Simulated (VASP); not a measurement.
# HC16 (a cell with a defect) in VASP: further runs, part 3 of 3

VASP 6.6.1.

**6. Single point, LDA**

The input, INCAR:

```
PREC = Accurate
ENCUT = 520
EDIFF = 1E-6
ISMEAR = -1
SIGMA = 0.02
LREAL = False
LASPH = True
NELM = 120
ALGO = Normal
ISIF = 2
LWAVE = False
LCHARG = False
GGA = CA
NBANDS = 46
NELECT = 64.0
GGA_COMPAT = False
```

The input, KPOINTS:

```
Automatic mesh
0
Gamma
  3 3 3
```

The input, POSCAR:

```
HC16
1.0
    0.0000000000      3.5700000000      3.5700000000
    3.5700000000      0.0000000000      3.5700000000
    3.5700000000      3.5700000000      0.0000000000
C H
16 1
Direct
    0.0059687675     -0.0035651261     -0.0012172269
    0.1333928571      0.1262345938      0.1176654062
    0.0053670868      0.0056519608      0.4902978992
    0.1373071429      0.1027900560      0.6282088235
    0.0053980392      0.5018305322     -0.0038602241
    0.1335736695      0.6244117647      0.1185910364
   -0.0034507003      0.5191173669      0.4846826331
    0.1321183473      0.6370068627      0.6220796919
    0.5077032213     -0.0008060224     -0.0044035014
    0.6321070028      0.1225000000      0.1211591036
    0.5139749300     -0.0081808123      0.4951572829
    0.6332514006      0.1240763305      0.6215749300
    0.5083162465      0.4968100840     -0.0009252101
    0.6320386555      0.6255036415      0.1206932773
    0.5102705882      0.5013523810      0.4942000000
    0.6313126050      0.6211028011      0.6255025210
    0.2022732493      0.3275973389      0.6043922969
```

Potentials or basis: VASP PAW LDA potentials, release 64 (C, H).

The run is started by

```sh
$ cat potpaw_LDA.64/C/POTCAR potpaw_LDA.64/H/POTCAR > POTCAR
$ mpirun -np 1 vasp_std > vasp.out
```

OUTCAR:

```text
PREC = Accurate
   ENCUT = 520
   EDIFF = 1E-6
   ISMEAR = -1
   LREAL = False
   LASPH = True
   NELM = 120
   ISIF = 2
   GGA = CA
   NELECT = 64.0

 ion  position               nearest neighbor table
   1  0.006  0.996  0.999-   4 1.53   6 1.53  10 1.54   2 1.55
   2  0.133  0.126  0.118-   3 1.54   9 1.54   5 1.55   1 1.55
   3  0.005  0.006  0.490-   4 1.52   8 1.52  12 1.53   2 1.54
   4  0.137  0.103  0.628-  17 1.27   3 1.52   1 1.53  11 1.55   7 1.72
   5  0.005  0.502  0.996-   6 1.54  14 1.54   8 1.54   2 1.55
   6  0.134  0.624  0.119-   7 1.51   1 1.53   5 1.54  13 1.54
   7  0.997  0.519  0.485-  17 1.19  16 1.51   6 1.51   8 1.61   4 1.72
   8  0.132  0.637  0.622-  17 1.46   3 1.52   5 1.54  15 1.56   7 1.61
   9  0.508  0.999  0.996-  10 1.54  14 1.54  12 1.54   2 1.54
  10  0.632  0.123  0.121-   9 1.54   1 1.54  11 1.54  13 1.54
  11  0.514  0.992  0.495-  16 1.53  10 1.54   4 1.55  12 1.56
  12  0.633  0.124  0.622-   3 1.53   9 1.54  15 1.56  11 1.56
  13  0.508  0.497  0.999-  16 1.54  14 1.54  10 1.54   6 1.54
  14  0.632  0.626  0.121-   5 1.54  15 1.54   9 1.54  13 1.54
  15  0.510  0.501  0.494-  16 1.53  14 1.54  12 1.56   8 1.56
  16  0.631  0.621  0.626-   7 1.51  11 1.53  15 1.53  13 1.54
[... 214 lines left out ...]
      2      -6.7662      2.00000
      3      -5.7595      2.00000
      4      -5.7030      2.00000
      5      -5.6391      2.00000
      6      -4.7104      2.00000
[... 647 lines left out ...]
     43      19.1193      0.00000
     44      19.3662      0.00000
 [bands above 44 left out]

------------------------ aborting loop because EDIFF is reached ----------------------------------------

  FORCE on cell =-STRESS in cart. coord.  units (eV):
  Direction    XX          YY          ZZ          XY          YZ          ZX
  --------------------------------------------------------------------------------------
  -------------------------------------------------------------------------------------
  Total      -14.5700540    -14.9966716    -14.6692650     -1.3037805     -0.9372908      1.9870943
  in kB     -256.5293736   -264.0406662   -258.2761429    -22.9551642    -16.5025207     34.9860095
  external PRESSURE =    -259.6153942 kB  Pullay stress =       0.0000000 kB

 VOLUME and BASIS-vectors are now :
 -----------------------------------------------------------------------------
  energy-cutoff  :      520.00
  volume of cell :       91.00
      direct lattice vectors                 reciprocal lattice vectors
     0.000000000  3.570000000  3.570000000    -0.140056022  0.140056022  0.140056022
     3.570000000  0.000000000  3.570000000     0.140056022 -0.140056022  0.140056022
     3.570000000  3.570000000  0.000000000     0.140056022  0.140056022 -0.140056022

 POSITION                                       TOTAL-FORCE (eV/Angst)
 -----------------------------------------------------------------------------------
      7.12293      3.58696      3.57858         0.028266      0.019889      0.004795
      0.87072      0.89628      0.92687        -0.003431     -0.004747      0.018433
      1.77054      1.76952      0.03934        -0.007974     -0.024304      0.003060
      2.60967      2.73289      0.85715        -0.032187     -0.068285     -0.066825
      5.34775      3.57549      1.81081         0.010611      0.005464      0.014225
      2.65252      0.90023      2.70601         0.001785      0.024615     -0.006804
[... 9 lines left out ...]
      4.45038      4.48683      4.47112         0.003019      0.039522     -0.031427
      3.32720      2.87980      1.89164        -0.095477     -0.091560     -0.046648
 -----------------------------------------------------------------------------------
    total drift:                               -0.000104      0.000540      0.000224

  FREE ENERGIE OF THE ION-ELECTRON SYSTEM (eV)
  ---------------------------------------------------
  free  energy   TOTEN  =      -172.0519146031 eV

  energy  without entropy=     -172.0519146031  energy(sigma->0) =     -172.05191460
```

OSZICAR:

```text
N       E                     dE             d eps       ncg     rms          rms(c)
DAV:   1     0.147628034815E+03    0.14763E+03   -0.34168E+04  1288   0.137E+03
DAV:   2    -0.164481574271E+03   -0.31211E+03   -0.29495E+03  1620   0.261E+02
DAV:   3    -0.177663664637E+03   -0.13182E+02   -0.13072E+02  1680   0.504E+01
DAV:   4    -0.177851399592E+03   -0.18773E+00   -0.18721E+00  1712   0.641E+00
DAV:   5    -0.177855556752E+03   -0.41572E-02   -0.41547E-02  1636   0.877E-01    0.161E+01
DAV:   6    -0.173624650371E+03    0.42309E+01   -0.29790E+00  1530   0.764E+00    0.929E+00
DAV:   7    -0.172057186931E+03    0.15675E+01   -0.38774E+00  1526   0.843E+00    0.207E+00
DAV:   8    -0.172051810262E+03    0.53767E-02   -0.14646E-01  1642   0.197E+00    0.626E-01
DAV:   9    -0.172052124469E+03   -0.31421E-03   -0.11960E-02  1624   0.519E-01    0.104E-01
DAV:  10    -0.172051912495E+03    0.21197E-03   -0.77891E-04  1586   0.152E-01    0.453E-02
DAV:  11    -0.172051913290E+03   -0.79516E-06   -0.21670E-04  1658   0.767E-02    0.188E-02
DAV:  12    -0.172051914126E+03   -0.83605E-06   -0.23296E-05  1592   0.224E-02    0.937E-03
DAV:  13    -0.172051914603E+03   -0.47670E-06   -0.26237E-06  1306   0.838E-03
   1 F= -.17205191E+03 E0= -.17205191E+03  d E =-.558409E-11
```

stdout:

```text
POSCAR found type information on POSCAR C H
 POSCAR found :  2 types and      17 ions
 scaLAPACK will be used
 -----------------------------------------------------------------------------
|                                                                             |
|                                                                             |
|     You have a (more or less) 'large supercell' and for larger cells it     |
|     might be more efficient to use real-space projection operators.         |
|     Therefore, try LREAL= Auto in the INCAR file.                           |
|     Mind: For very accurate calculation, you might also keep the            |
|     reciprocal projection scheme (i.e. LREAL=.FALSE.).                      |
|                                                                             |
 -----------------------------------------------------------------------------

 LDA part: xc-table for (Slater(with rela. corr.)+CA(PZ))
 , standard interpolation
 POSCAR, INCAR and KPOINTS ok, starting setup
 FFT: planning ... GRIDC
 FFT: planning ... GRID_SOFT
 FFT: planning ... GRID
 WAVECAR not read
 entering main loop
 the old and the new charge density differ
 old charge density:    65.00000 new   64.00000
    0.161E+01
```

Wall time 58 s (1 thread of Intel Xeon Platinum 8259CL at 2.50GHz (Skylake/Cascade Lake), shared host); peak memory 0.2 GiB.

What came out:

```
Free energy   : -172.0519 eV
Largest force : 0.140 eV/Å
```

Forces on the atoms (eV/Å):
```
C    0.028  0.020  0.005
C   -0.003 -0.005  0.018
C   -0.008 -0.024  0.003
C   -0.032 -0.068 -0.067
C    0.011  0.005  0.014
C    0.002  0.025 -0.007
C    0.042 -0.004  0.029
C   -0.012  0.029  0.038
C    0.005  0.013  0.000
C    0.004  0.004  0.002
C   -0.011  0.035  0.059
C    0.021  0.006  0.008
C    0.019  0.014 -0.006
C    0.007  0.013  0.004
C    0.019 -0.013 -0.022
C    0.003  0.040 -0.031
H   -0.095 -0.092 -0.047
```

Caveat: the k points lie up to 0.51 Å⁻¹ apart; the cell carries a net charge on a neutralising background, which shifts energy and pressure; the cell is charged against a uniform background, so pressure and absolute levels hang on convention.
